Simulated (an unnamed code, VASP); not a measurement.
**One calculation of Cu, two programs**

Contents of INCAR:

```
SYSTEM = Cu
ALGO = Normal
EDIFF = 1E-6
ENCUT = 520
GGA = CA
ISIF = 2
ISMEAR = -1
LASPH = .True.
LCHARG = .False.
LREAL = .False.
LWAVE = .False.
NBANDS = 12
NELM = 100
PREC = Accurate
SIGMA = 0.1
```

KPOINTS

```
k-points
0
Gamma
  25 25 25
  0 0 0
```

File POSCAR:

```
Cu
1.0
    0.0000000000      1.8265327586      1.8265327586
    1.8265327586      0.0000000000      1.8265327586
    1.8265327586      1.8265327586      0.0000000000
Cu
1
Direct
    0.0000000000      0.0000000000      0.0000000000
```

Input for the unnamed code:

```yaml
crystal:
  lattice:
    - [0.0, 1.8265327719, 1.8265327719]
    - [1.8265327719, 0.0, 1.8265327719]
    - [1.8265327719, 1.8265327719, 0.0]
  atoms:
    - { symbol: Cu, position: [0.0, 0.0, 0.0] }
hamiltonian:
  xc: lda
  pseudopotentials:
    kind: paw
    paw:
      Cu: "pseudopotentials/Cu.paw"
basis:
  ecutwfc: 420
  fft_grid_basis: typed
kpoints:
  mp_grid: { grid: [25, 25, 25], shift: [0, 0, 0] }
magnetization:
  spin_polarized: false
scf:
  occupations: { method: fermi_dirac, width: 0.1 }
output:
  stress: true
```

Alike in both runs: task single point; functional LDA; k mesh 25 × 25 × 25; occupations fermi-dirac, width 0.1 eV; no spin polarisation.

```csv
,VASP,unnamed code
version,VASP 6.6.1,unnamed code
potentials or method,"VASP PAW LDA potentials, release 64 (Cu), cutoff 520 eV","plane waves (420 eV) with PAW, scalar-relativistic"
valence electrons in the cell,11,19
```

```tsv
	VASP	unnamed code	unnamed code less VASP
pressure (GPa)	-15.3	-16.0	-0.79
```

LDA's correlation is that of Perdew and Zunger in VASP and of Perdew and Wang (1992) in the unnamed code. VASP's potentials hold 11 valence electrons a cell and the unnamed code's 19, so a difference there can come from the potentials and not from the codes.
